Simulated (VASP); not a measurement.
# Si5F (P-62m) in VASP: notebook

Runs on Si5F. Level: PBE. Tasks: single point.

Program: VASP 6.6.1. These are calculated values, not measurements. Logs are shortened: lines on timing, memory, paths and dates and some standing lists are left out, and cuts for length are marked.

## 1. The cell of the first run

It takes space group P-62m (No. 189, hexagonal). The conventional cell has a = 4.465 Å, b = 4.465 Å, c = 4.793 Å, α = 90.00°, β = 90.00°, γ = 120.00°. Si (site symmetry m2m) has 10 Si at 2.57 to 2.82 Å and 2 F at 2.82 Å within 3.4 Å. Si (site symmetry -6) has 3 F at 2.58 Å and 9 Si at 2.58 to 2.82 Å within 3.4 Å. Within 3.4 Å of F (site symmetry -62m) lie 12 Si at 2.58 to 2.82 Å.

The cell was generated, and may not be a known phase.

## 2. Single point, PBE, collinear spin

Input file INCAR:

```
PREC     = Accurate       # precision mode
ENCUT    = 600            # plane-wave cutoff, eV
EDIFF    = 1E-6           # SCF threshold, eV
ISMEAR   = 0              # smearing method
SIGMA    = 0.1            # smearing width, eV
LREAL    = F              # projectors in reciprocal space
LASPH    = T              # aspherical terms in the spheres
NELM     = 200            # most SCF steps
ALGO     = Normal         # electronic algorithm
ISIF     = 2              # what is computed and relaxed
LWAVE    = F              # write WAVECAR
LCHARG   = F              # write CHGCAR
ISPIN    = 2              # spin polarisation
MAGMOM   = 0 0 0 0 0 1    # initial moments
LORBIT   = 11             # projections on sites
GGA      = PE             # functional
NBANDS   = 26             # bands
GGA_COMPAT= F
```

Input file KPOINTS:

```
Automatic mesh
0
Gamma
  6 6 4
```

Input file POSCAR:

```
Si5F
1.0
    4.4650357600      0.0000000000      0.0000000000
   -2.2325178800      3.8668344000      0.0000000000
    0.0000000000      0.0000000000      4.7931766900
Si F
5 1
Direct
    0.0000000000      0.3317663100      0.0000000000
    0.6682336900      0.6682336900      0.0000000000
    0.3317663100      0.0000000000      0.0000000000
    0.6666666700      0.3333333300      0.5000000000
    0.3333333300      0.6666666700      0.5000000000
    0.0000000000      0.0000000000      0.5000000000
```

Potentials or basis: VASP PAW PBE potentials, release 64 (Si, F).

Started as:

```sh
$ cat potpaw_PBE.64/Si/POTCAR potpaw_PBE.64/F/POTCAR > POTCAR
$ mpirun -np 1 vasp_std > vasp.out
```

OUTCAR:

```text
PREC = Accurate
   ENCUT = 600
   EDIFF = 1E-6
   ISMEAR = 0
   LREAL = F
   LASPH = T
   NELM = 200
   ISIF = 2
   ISPIN = 2
   LORBIT = 11
   GGA = PE

 ion  position               nearest neighbor table
   1  0.000  0.332  0.000-   3 2.57   2 2.57   3 2.58   2 2.58   2 2.58   3 2.58   4 2.82   4 2.82
                             5 2.82   5 2.82
   2  0.668  0.668  0.000-   3 2.57   1 2.57   3 2.58   1 2.58   1 2.58   3 2.58   5 2.82   5 2.82
                             4 2.82   4 2.82
   3  0.332  0.000  0.000-   1 2.57   2 2.57   2 2.58   1 2.58   1 2.58   2 2.58   5 2.82   5 2.82
                             4 2.82   4 2.82
   4  0.667  0.333  0.500-   5 2.58   5 2.58   5 2.58   1 2.82   1 2.82   3 2.82   3 2.82   2 2.82
                             2 2.82
   5  0.333  0.667  0.500-   4 2.58   4 2.58   4 2.58   3 2.82   3 2.82   1 2.82   1 2.82   2 2.82
                             2 2.82
   6  0.000  0.000  0.500-

  LATTYP: Found a hexagonal cell.
 ALAT       =     4.4650357600
 C/A-ratio  =     1.0734912210

  Lattice vectors:

 A1 = (   4.4650357600,   0.0000000000,   0.0000000000)
 A2 = (  -2.2325178800,   3.8668344000,   0.0000000000)
 A3 = (   0.0000000000,   0.0000000000,   4.7931766900)

Analysis of symmetry for initial positions (statically):
=====================================================================
 Subroutine PRICEL returns:
 Original cell was already a primitive cell.

 Routine SETGRP: Setting up the symmetry group for a
 hexagonal supercell.

 Subroutine GETGRP returns: Found 12 space group operations
 (whereof 12 operations were pure point group operations)
 out of a pool of 24 trial point group operations.

The static configuration has the point symmetry D_3h.

Analysis of symmetry for dynamics (positions and initial velocities):
=====================================================================
 Subroutine PRICEL returns:
 Original cell was already a primitive cell.

 Routine SETGRP: Setting up the symmetry group for a
 hexagonal supercell.

 Subroutine GETGRP returns: Found 12 space group operations
 (whereof 12 operations were pure point group operations)
 out of a pool of 24 trial point group operations.

The dynamic configuration has the point symmetry D_3h.

Analysis of structural, dynamic, and magnetic symmetry:
=====================================================================
 Subroutine PRICEL returns:
 Original cell was already a primitive cell.

 Routine SETGRP: Setting up the symmetry group for a
 hexagonal supercell.

 Subroutine GETGRP returns: Found 12 space group operations
 (whereof 12 operations were pure point group operations)
 out of a pool of 24 trial point group operations.

The overall configuration has the point symmetry D_3h.

 Subroutine INISYM returns: Found 12 space group operations
 (whereof 12 operations are pure point group operations),
 and found     1 'primitive' translations

----------------------------------------------------------------------------------------

                                     Primitive cell

  volume of cell :      82.7569

  direct lattice vectors                    reciprocal lattice vectors
     4.465035760  0.000000000  0.000000000     0.223962372  0.129304736  0.000000000
    -2.232517880  3.866834400  0.000000000     0.000000000  0.258609471  0.000000000
     0.000000000  0.000000000  4.793176690     0.000000000  0.000000000  0.208629906

  length of vectors
     4.465035760  4.465035763  4.793176690     0.258609472  0.258609471  0.208629906

  position of ions in fractional coordinates (direct lattice)
     0.000000000  0.331766310  0.000000000
     0.668233690  0.668233690  0.000000000
     0.331766310  0.000000000  0.000000000
     0.666666670  0.333333330  0.500000000
     0.333333330  0.666666670  0.500000000
     0.000000000  0.000000000  0.500000000

  ion indices of the primitive-cell ions
[... 36 lines left out ...]
  0.000000  0.000000  0.000000      1.000000
  0.166667 -0.000000  0.000000      6.000000
  0.333333  0.000000  0.000000      6.000000
  0.500000  0.000000  0.000000      3.000000
  0.166667  0.166667  0.000000      6.000000
  0.333333  0.166667  0.000000     12.000000
[... 13 lines left out ...]
  0.333333  0.166667  0.500000     12.000000
  0.333333  0.333333  0.500000      2.000000
   k-points           NKPTS =     21   k-points in BZ     NKDIM =     21   number of bands    NBANDS=     26
   number of dos      NEDOS =    301   number of ions     NIONS =      6
   total plane-waves  NPLWV =  51840
   dimension x,y,z NGX =    36 NGY =   36 NGZ =   40
   dimension x,y,z NGXF=    72 NGYF=   72 NGZF=   80
   ions per type =               5   1
   NGX,Y,Z   is equivalent  to a cutoff of  13.40, 13.40, 13.87 a.u.
   NGXF,Y,Z  is equivalent  to a cutoff of  26.81, 26.81, 27.75 a.u.
 SYSTEM =  unknown system
   PREC   = accura    normal or accurate (medium, high low for compatibility)
   ISTART =      0    job   : 0-new  1-cont  2-samecut
   ICHARG =      2    charge: 1-file 2-atom 10-const
   ISPIN  =      2    spin polarized calculation?
   LNONCOLLINEAR =      F non collinear calculations
   LSORBIT =      F    spin-orbit coupling
   LASPH  =      T    aspherical Exc in radial PAW
   ENCUT  =  600.0 eV  44.10 Ry    6.64 a.u.   8.92  8.92  9.57*2*pi/ulx,y,z
   NELM   =    200;   NELMIN=  2; NELMDL= -5     # of ELM steps
   EDIFF  = 0.1E-05   stopping-criterion for ELM
   LREAL  =      F    real-space projection
   EDIFFG = 0.1E-04   stopping-criterion for IOM
   NSW    =      0    number of steps for IOM
   IBRION =     -1    ionic relax: 0-MD 1-quasi-New 2-CG
   NFREE  =      0    steps in history (QN), initial steepest desc. (CG)
   ISIF   =      2    stress and relaxation
   ISYM   =      2    0-nonsym 1-usesym 2-fastsym
   POTIM  = 0.5000    time-step for ionic-motion
   TEBEG  =    0.0;   TEEND  =   0.0 temperature during run
   PSTRESS=    0.0 pullay stress
   NELECT =      27.0000    total number of electrons
   NUPDOWN=      -1.0000    fix difference up-down
   EMIN   =  10.00;   EMAX   =-10.00  energy-range for DOS
   EFERMI =   0.00;   METHOD = LEGACY
   ISMEAR =     0;   SIGMA  =   0.10  broadening in eV -4-tet -1-fermi 0-gaus
   EFERMI_NEDOS =   21; number of points for ismear=-14 and -15
   IALGO  =     38    algorithm
   IMIX   =      4    mixing-type and parameters
     AMIX     =   0.40;   BMIX     =  1.00
     AMIX_MAG =   1.60;   BMIX_MAG =  1.00
  volume/ion in A,a.u.               =      13.79        93.08
  Fermi-wavevector in a.u.,A,eV,Ry     =   1.127011  2.129742 17.281487  1.270153
  Thomas-Fermi vector in A             =   2.263695
   LORBIT       =     11    0 simple, 1 ext, 2 COOP (PROOUT), +10 PAW based schemes
   GGA     = PE    functional components
   LHFCALC =     F    Hartree Fock is set to
   AEXX    =    0.0000 exact exchange contribution
   IVDW    =     0    specifies the selected vdW correction
   LEPSILON=     F    determine dielectric tensor
   LRPA    =     F    only Hartree local field effects (RPA)
 spin polarized calculation
 Gauss-broadening in eV      SIGMA  =   0.10
  energy-cutoff  :      600.00
  volume of cell :       82.76
 maximum number of plane-waves:      2784
 NGX is ok and might be reduce to    36

 number of electron      27.0000004 magnetization      -0.0055261

 number of electron      27.0000004 magnetization       0.0001239

 Free energy of the ion-electron system (eV)
  ---------------------------------------------------
  ext. energy  EPLUGINS =         0.00000000
  ---------------------------------------------------
  free energy    TOTEN  =       -27.88689554 eV

  energy without entropy =      -27.86979031  energy(sigma->0) =      -27.87834292

 E-fermi :   9.0012     XC(G=0): -11.0376

 val. band max:        8.9958545827   @ k =   0.1667   0.1667   0.0000
 cond. band min:       9.0283227078   @ k =   0.5000   0.0000   0.2500
 fundamental gap:      0.0324681251
 Fermi energy:         9.0012048927

 spin component 1

 k-point     1 :       0.0000    0.0000    0.0000
  band No.  band energies     occupation
      1     -14.5897      1.00000
      2      -4.4704      1.00000
      3       1.0575      1.00000
      4       1.5727      1.00000
      5       2.7384      1.00000
      6       2.7384      1.00000
[... 577 lines left out ...]
     24      16.4728      0.00000
     25      16.4728      0.00000
 Fermi energy:         9.0012048927

 spin component 2

 k-point     1 :       0.0000    0.0000    0.0000
  band No.  band energies     occupation
      1     -14.5895      1.00000
      2      -4.4703      1.00000
      3       1.0575      1.00000
      4       1.5728      1.00000
      5       2.7384      1.00000
      6       2.7384      1.00000
[... 577 lines left out ...]
     24      16.4728      0.00000
     25      16.4728      0.00000
 [bands above 25 left out]

------------------------ aborting loop because EDIFF is reached ----------------------------------------

  FORCE on cell =-STRESS in cart. coord.  units (eV):
  Direction    XX          YY          ZZ          XY          YZ          ZX
  --------------------------------------------------------------------------------------
  -------------------------------------------------------------------------------------
  Total        2.9802010      2.9802010     -0.7829371      0.0000000      0.0000000      0.0000000
  in kB       57.6968615     57.6968615    -15.1577070      0.0000000      0.0000000      0.0000000
  external PRESSURE =      33.4120053 kB  Pullay stress =       0.0000000 kB

 VOLUME and BASIS-vectors are now :
 -----------------------------------------------------------------------------
  energy-cutoff  :      600.00
  volume of cell :       82.76
      direct lattice vectors                 reciprocal lattice vectors
     4.465035760  0.000000000  0.000000000     0.223962372  0.129304736  0.000000000
    -2.232517880  3.866834400  0.000000000     0.000000000  0.258609471  0.000000000
     0.000000000  0.000000000  4.793176690     0.000000000  0.000000000  0.208629906

 POSITION                                       TOTAL-FORCE (eV/Angst)
 -----------------------------------------------------------------------------------
     -0.74067      1.28289      0.00000        -0.243045      0.420965      0.000000
      1.49184      2.58395      0.00000        -0.243045     -0.420965      0.000000
      1.48135      0.00000      0.00000         0.486089      0.000000      0.000000
      2.23252      1.28894      2.39659        -0.000000      0.000000      0.000000
     -0.00000      2.57789      2.39659        -0.000000      0.000000      0.000000
      0.00000      0.00000      2.39659        -0.000000      0.000000      0.000000
 -----------------------------------------------------------------------------------
    total drift:                                0.000000      0.000000      0.000000

  FREE ENERGIE OF THE ION-ELECTRON SYSTEM (eV)
  ---------------------------------------------------
  free  energy   TOTEN  =       -27.8868955397 eV

  energy  without entropy=      -27.8697903088  energy(sigma->0) =      -27.87834292

 total charge

# of ion       s       p       d       tot
------------------------------------------
    1        0.841   0.723   0.000   1.565
    2        0.841   0.723   0.000   1.565
    3        0.841   0.723   0.000   1.565
    4        0.845   0.681   0.000   1.526
    5        0.845   0.681   0.000   1.526
    6        1.755   4.280   0.000   6.035
--------------------------------------------------
tot          5.970   7.811   0.000  13.781

 magnetization (x)

# of ion       s       p       d       tot
------------------------------------------
    1        0.000   0.000   0.000   0.000
    2        0.000   0.000   0.000   0.000
    3        0.000   0.000   0.000   0.000
    4        0.000   0.000   0.000   0.000
    5        0.000   0.000   0.000   0.000
    6       -0.000   0.000   0.000   0.000
--------------------------------------------------
tot          0.000   0.000   0.000   0.000
```

Wall time 69 s (1 thread of Intel Xeon (Emerald Rapids), shared host); peak memory 0.29 GiB.

Results:

| Property | Result |
| --- | --- |
| Free energy | -27.8869 eV |
| Pressure | 3.3 GPa |
| Largest force | 0.486 eV/Å |
| Net moment | 0.00 μB per cell |
| Valence electrons inside the program's atomic spheres | Si 1.56, 1.53 (each value once); F 6.04 |

Forces in eV/Å, atoms in the order of the input:
```
Si  -0.243  0.421  0.000
Si  -0.243 -0.421  0.000
Si   0.486  0.000  0.000
Si   0.000  0.000  0.000
Si   0.000  0.000  0.000
F    0.000  0.000  0.000
```

Levels at points of the mesh, in eV from the Fermi level:
Spin up:
```csv
k point,band 9,band 10,band 11,band 12,band 13,band 14,band 15,band 16,band 17,band 18
"(0.00, 0.00, 0.00)",-4.72,-3.86,-2.91,-2.53,-2.53,0.35,0.35,0.52,1.02,1.66
"(0.50, 0.00, 0.00)",-4.41,-3.93,-3.40,-2.70,-0.42,0.46,0.87,2.61,2.62,2.85
"(0.00, 0.00, 0.50)",-3.50,-3.16,-3.09,-3.09,-3.01,-3.01,-2.98,-0.24,1.35,2.72
"(0.50, 0.00, 0.50)",-3.99,-3.99,-1.94,-0.86,1.44,1.95,2.38,2.61,3.19,3.25
```
Spin down:
```tsv
k point	band 10	band 11	band 12	band 13	band 14	band 15	band 16	band 17
(0.00, 0.00, 0.00)	-3.86	-2.91	-2.53	-2.53	0.35	0.35	0.52	1.02
(0.50, 0.00, 0.00)	-3.93	-3.40	-2.70	-0.42	0.46	0.87	2.61	2.62
(0.00, 0.00, 0.50)	-3.16	-3.09	-3.09	-3.01	-3.01	-2.98	-0.24	1.35
(0.50, 0.00, 0.50)	-3.99	-1.94	-0.86	1.44	1.95	2.38	2.61	3.19
```

Caveat: the stress differs along the axes, from -2 to 6 GPa.

## 3. Single point, PBE, collinear spin

This run uses another cell than the first one, of 14.20 Å³/atom.

Input file INCAR:

```
SYSTEM = Si5F
PREC     = Accurate       ! precision mode
ENCUT    = 600            ! plane-wave cutoff, eV
EDIFF    = 1E-6           ! SCF threshold, eV
ISMEAR   = 0              ! smearing method
SIGMA    = 0.1            ! smearing width, eV
LREAL    = .False.        ! projectors in reciprocal space
LASPH    = .True.         ! aspherical terms in the spheres
NELM     = 200            ! most SCF steps
ALGO     = Normal         ! electronic algorithm
ISIF     = 2              ! what is computed and relaxed
LWAVE    = .False.        ! write WAVECAR
LCHARG   = .False.        ! write CHGCAR
ISPIN    = 2              ! spin polarisation
MAGMOM   = 0 0 0 0 0 1    ! initial moments
LORBIT   = 11             ! projections on sites
GGA      = PE             ! functional
NBANDS   = 26             ! bands
GGA_COMPAT= .False.
```

Input file KPOINTS:

```
Automatic mesh
0
Gamma
  6 6 4
  0 0 0
```

Input file POSCAR:

```
Si5F
1.0
    4.6637763533      0.0000000000      0.0000000000
   -2.3318881766      4.0389487995      0.0000000000
    0.0000000000      0.0000000000      4.5219636864
Si F
5 1
Direct
    0.0000000000      0.3457954492      0.0000000000
    0.6542045508      0.6542045508      0.0000000000
    0.3457954492      0.0000000000      0.0000000000
    0.6666666667      0.3333333333      0.5000000000
    0.3333333333      0.6666666667      0.5000000000
    0.0000000000      0.0000000000      0.5000000000
```

Potentials or basis: VASP PAW PBE potentials, release 64 (Si, F).

Started as:

```sh
$ cat potpaw_PBE.64/Si/POTCAR potpaw_PBE.64/F/POTCAR > POTCAR
$ mpirun -np 1 vasp_std > vasp.out
```

Run time: 77 s. Hardware: 1 thread of Intel Xeon (Emerald Rapids), shared host; peak memory 0.3 GiB.

It converged, with:

```yaml
Free_energy: -28.0611 eV
Pressure: 0.0 GPa
Largest_force: 0.021 eV/Å
Net_moment: 0.00 μB per cell
Valence_electrons_inside_the_program's_atomic_spheres: Si 1.54, 1.53 (each value once); F 6.02
```

Forces in eV/Å, atoms in the order of the input:
```
Si  -0.011  0.019  0.000
Si  -0.011 -0.019  0.000
Si   0.021  0.000  0.000
Si   0.000  0.000  0.000
Si   0.000  0.000  0.000
F    0.000  0.000  0.000
```

Stress tensor (GPa, compression positive):
```
 0.07  0.00  0.00
 0.00  0.07  0.00
 0.00  0.00 -0.17
```

Levels at points of the mesh, in eV from the Fermi level:
Spin up:
| k point | band 11 | band 12 | band 13 | band 14 | band 15 | band 16 |
| --- | --- | --- | --- | --- | --- | --- |
| (0.00, 0.00, 0.00) | -2.30 | -2.30 | -2.00 | 0.42 | 0.69 | 0.92 |
| (0.50, 0.00, 0.00) | -3.35 | -2.79 | -0.21 | 0.37 | 0.57 | 1.36 |
| (0.00, 0.00, 0.50) | -3.36 | -3.36 | -3.05 | -3.05 | -1.68 | 1.53 |
| (0.50, 0.00, 0.50) | -2.28 | -1.08 | 2.15 | 2.18 | 2.39 | 2.84 |
Spin down:
| k point | band 11 | band 12 | band 13 | band 14 | band 15 | band 16 |
| --- | --- | --- | --- | --- | --- | --- |
| (0.00, 0.00, 0.00) | -2.30 | -2.30 | -2.00 | 0.42 | 0.69 | 0.92 |
| (0.50, 0.00, 0.00) | -3.35 | -2.79 | -0.21 | 0.37 | 0.57 | 1.36 |
| (0.00, 0.00, 0.50) | -3.36 | -3.36 | -3.05 | -3.05 | -1.68 | 1.53 |
| (0.50, 0.00, 0.50) | -2.28 | -1.08 | 2.15 | 2.18 | 2.39 | 2.84 |
